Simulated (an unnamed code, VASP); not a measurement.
## Ta5C: VASP beside the unnamed code

```
Ta C
1.0
     0.00000    3.81439    3.81439
     3.81439    0.00000    3.81439
     3.81439    3.81439    0.00000
Ta C
5 1
Direct
  0.75000 0.75000 0.75000
  0.37674 0.37674 0.86977
  0.37674 0.86977 0.37674
  0.37674 0.37674 0.37674
  0.86977 0.37674 0.37674
  0.00000 0.00000 0.00000
```

Change from the starting cell: species swapped into the Be5Pd type (F-43m, No. 216).

Alike in both runs: task relaxation of cell and atoms; functional PBE; k mesh 8 × 8 × 8; occupations gaussian, width 0.1 eV; no spin polarisation.

|  | VASP | unnamed code |
| --- | --- | --- |
| version | VASP 6.6.1 | unnamed code |
| potentials or method | VASP PAW PBE potentials, release 64 (Ta_pv, C) | scalar-relativistic, plane waves, PAW |
| plane-wave cutoff (eV) | 600 | 420 |
| valence electrons in the cell | 59 | 69 |

|  | VASP | unnamed code | unnamed code less VASP |
| --- | --- | --- | --- |
| gap on the k mesh at the Fermi level, each at its own relaxed structure (eV) | none | none | - |
| relaxed volume (Å³/atom) | 18.43 | 18.41 | -0.022 |
| relaxed length of the cell vector where the two differ most in proportion (Å) | 5.388 | 5.386 | -0.0021 |

A gap of «none» marks a metal or a gap that the smearing closes. VASP's potentials hold 59 valence electrons a cell and the unnamed code's 69, so a difference there can come from the potentials and not from the codes.

Neither program's run includes spin-orbit coupling.

Time and hardware:

- unnamed code: 89 s of wall time on 1 thread of an Intel Xeon at 2.5 GHz (Skylake/Cascade Lake), started by `dft run input.yaml --threads 1 --pin off --max-ram 2560MiB --backend cpu --events-out ev --progress --plain --runs-dir out`.

Each time is that of a single run on a host shared with other jobs, which can slow it. The unnamed code's time covers its whole relaxation, of 4 steps. The unnamed code was a development build. These times show the scale of the cost.
